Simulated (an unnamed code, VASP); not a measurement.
# Two plane-wave programs on C

INCAR

```
SYSTEM = C
PREC = Accurate
ENCUT = 600
EDIFF = 1E-6
ISMEAR = 0
SIGMA = 0.15
LREAL = .False.
LASPH = .True.
NELM = 120
ALGO = Normal
ISIF = 2
LWAVE = .False.
LCHARG = .False.
GGA = PE
IVDW = 12
NBANDS = 16
GGA_COMPAT = .False.
```

KPOINTS

```
Automatic mesh
0
Gamma
  24 24 2
  0 0 0
```

The input POSCAR:

```
C
1.0
    2.3728203115      0.0000000000      0.0000000000
   -1.1864101557      2.2150465127      0.0000000000
    0.0000000000      0.0000000000     23.9222939139
C
4
Direct
    0.0000000000      0.0000000000      0.5711557753
    0.0000000000      0.0000000000      0.4288442247
    0.3333333333      0.6666666667      0.4288237756
    0.6666666667      0.3333333333      0.5711762244
```

Input for the unnamed code:

```yaml
crystal:
  lattice:
    - [2.3728203115, 0.0, 0.0]
    - [-1.1864101557, 2.2150465127, 0.0]
    - [0.0, 0.0, 23.9222939139]
  atoms:
    - { symbol: C, position: [0.0, 0.0, 0.5711557753] }
    - { symbol: C, position: [0.0, 0.0, 0.4288442247] }
    - { symbol: C, position: [0.3333333333, 0.6666666667, 0.4288237756] }
    - { symbol: C, position: [0.6666666667, 0.3333333333, 0.5711762244] }
basis:
  ecutwfc: 420
kpoints:
  mp_grid: { grid: [24, 24, 2] }
hamiltonian:
  xc: pbe
  dispersion: d3bj
scf:
  occupations: { method: gaussian, width: 0.15 }
output:
  forces: true
  stress: true
  eigenvalues: true
```

Change from the starting cell: strain -0.0375 x Voigt [1, -1, 0, 0, 0, 0], atoms carried along.

Alike in both runs: task single point; functional PBE; dispersion D3(BJ); k mesh 24 × 24 × 2; occupations gaussian, width 0.15 eV; no spin polarisation.

|  | VASP | unnamed code |
| --- | --- | --- |
| version | VASP 6.6.1 | unnamed code |
| potentials or method | VASP PAW PBE potentials, release 64 (C) | scalar-relativistic, plane waves, PAW |
| plane-wave cutoff (eV) | 600 | 420 |
| valence electrons in the cell | 16 | 16 |

|  | VASP | unnamed code | unnamed code less VASP |
| --- | --- | --- | --- |
| gap on the k mesh at the Fermi level (eV) | 0.46 | 0.47 | +0.001 |
| least direct gap on the mesh (eV) | 0.46 | 0.47 | +0.001 |
| rms of the force components (eV/Å) | 0.410 | 0.399 | -0.0108 |

Atom by atom the forces differ by 0.011 eV/Å (rms over components).

Run times:

|  | unnamed code | VASP |
| --- | --- | --- |
| wall time | 11 s | not given |
| run on | 1 thread | 1 core |
| processor | Intel Xeon 6975P-C (Granite Rapids) | Intel Xeon 6975P-C (Granite Rapids) |
| launch command | `dft run input.yaml --threads 1 --pin off --max-ram 2560MiB --backend cpu --events-out ev --progress --plain --runs-dir out` | `mpirun -np 1 vasp_std > vasp.out` |

Each time is that of a single run on a shared host, so it is rough. A run may also have computed things that aren't shown. The unnamed code was a development build. These times show the scale of the cost.
